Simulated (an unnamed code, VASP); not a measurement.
**Hf2S in VASP and in the unnamed code**

File INCAR:

```
SYSTEM = Hf2S
  PREC = Accurate
  ENCUT = 520
  EDIFF = 1E-6
  ISMEAR = 0
  SIGMA = 0.1
  LREAL = .False.
  LASPH = .True.
  NELM = 100
  ALGO = Normal
  ISIF = 2
  LWAVE = .False.
  LCHARG = .False.
  GGA = PS
  NBANDS = 35
```

The input KPOINTS:

```
Automatic mesh
0
Gamma
  1 1 1
  0 0 0
```

The input POSCAR:

```
Hf2S
1.0
    3.4363369330     -0.0295454132      0.0047996584
   -1.7437555449      2.9111112440     -0.0324451211
    0.0166671570     -0.1204750172     11.7742048565
Hf S
4 2
Direct
    0.6680408400      0.3663716988      0.9160993444
    0.3010096856      0.6583517534      0.3936002632
    0.6361825309      0.3260735861      0.5951790886
    0.3706958420      0.6491595811      0.1036139297
    0.0591749787      0.0764440588      0.7478606732
    0.0184483519      0.0445396279      0.2424355341
```

Input for the unnamed code:

```yaml
crystal:
  lattice:
    - [3.436336933, -0.0295454132, 0.0047996584]
    - [-1.7437555449, 2.911111244, -0.0324451211]
    - [0.016667157, -0.1204750172, 11.7742048565]
  atoms:
    - { symbol: Hf, position: [0.66804084, 0.3663716988, 0.9160993444] }
    - { symbol: Hf, position: [0.3010096856, 0.6583517534, 0.3936002632] }
    - { symbol: Hf, position: [0.6361825309, 0.3260735861, 0.5951790886] }
    - { symbol: Hf, position: [0.370695842, 0.6491595811, 0.1036139297] }
    - { symbol: S, position: [0.0591749787, 0.0764440588, 0.7478606732] }
    - { symbol: S, position: [0.0184483519, 0.0445396279, 0.2424355341] }
basis:
  ecutwfc: 420
kpoints:
  mp_grid: { grid: [1, 1, 1] }
hamiltonian:
  xc: pbesol
scf:
  occupations: { method: gaussian, width: 0.1 }
output:
  forces: true
  stress: true
  eigenvalues: true
```

Change from the starting cell: kmesh displaced: [1, 1, 1] Gamma-centred.

Alike in both runs: task single point; functional PBEsol; k mesh 1 × 1 × 1; occupations gaussian, width 0.1 eV; no spin polarisation.

|  | VASP | unnamed code |
| --- | --- | --- |
| version | VASP 6.6.1 | unnamed code |
| potentials or method | VASP PAW PBE potentials, release 64 (Hf_pv, S), cutoff 520 eV | scalar-relativistic, plane waves, PAW |
| valence electrons in the cell | 52 | 116 |

```csv
,VASP,unnamed code,unnamed code less VASP
gap on the k mesh at the Fermi level (eV),0.16,0.16,+0.002
least direct gap on the mesh (eV),0.16,0.16,+0.002
pressure (GPa),25.3,24.6,-0.64
"traceless stress, the component that is largest in VASP (GPa)",18.93,18.63,-0.303
rms of the force components (eV/Å),1.631,1.607,-0.0244
```

VASP's potentials were made for PBE, not for PBEsol. Atom by atom the forces differ by 0.053 eV/Å (rms over components). VASP's potentials hold 52 valence electrons a cell and the unnamed code's 116, so a difference there can come from the potentials and not from the codes.

The k mesh is coarse, so the values compare programs but aren't converged. Spin-orbit coupling is off throughout.

Run times:

- unnamed code: 1.4 s of wall time on 1 thread of an Arm Neoverse V2, started by `dft run input.yaml --threads 1 --pin off --max-ram 2560MiB --backend cpu --events-out ev --progress --plain --runs-dir out`.

Each run was timed once on a host shared with other jobs, which can slow it. A time includes anything else that the run computed. The unnamed code was a development build.
